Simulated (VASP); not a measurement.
Input of a VASP 6.6.1 run:

Contents of INCAR:

```
SYSTEM = InSb
ALGO = Normal
EDIFF = 1E-7
ENCUT = 520
ISIF = 2
ISMEAR = -1
LASPH = .TRUE.
LCHARG = .TRUE.
LELF = .TRUE.
LREAL = .FALSE.
LVHAR = .TRUE.
LWAVE = .FALSE.
NBANDS = 16
NELM = 60
PREC = Accurate
SIGMA = 0.02
```

KPOINTS

```
k-points
0
G
  6 6 6
  0 0 0
```

File POSCAR:

```
InSb
1.0
    0.0000000000      3.2269460282      3.2269460282
    3.2269460282      0.0000000000      3.2269460282
    3.2269460282      3.2269460282      0.0000000000
In Sb
1 1
Direct
    0.0000000000      0.0000000000      0.0000000000
    0.2500000000      0.2500000000      0.2500000000
```

Potentials or basis: VASP PAW LDA potentials, release 64 (In_d, Sb).

Command:

```bash
$ cat potpaw_LDA.64/In_d/POTCAR potpaw_LDA.64/Sb/POTCAR > POTCAR
$ mpirun -np 1 vasp_std > vasp.out
```

Problem. What does it give for the pressure?

Solution. 0.1 GPa.

Problem. Predict the band gap on the k mesh.

Solution. Zero (filled and empty bands touch).

Caveat: semilocal functionals underestimate gaps, and a narrow one can read as zero; spin-orbit coupling is left out, which moves the levels of the heavy elements.

Run time: the LDA single point behind this (2 atoms in its input) took 8.8 s on one MPI rank of Intel Xeon 6975P-C (Granite Rapids). The host was shared with other jobs.
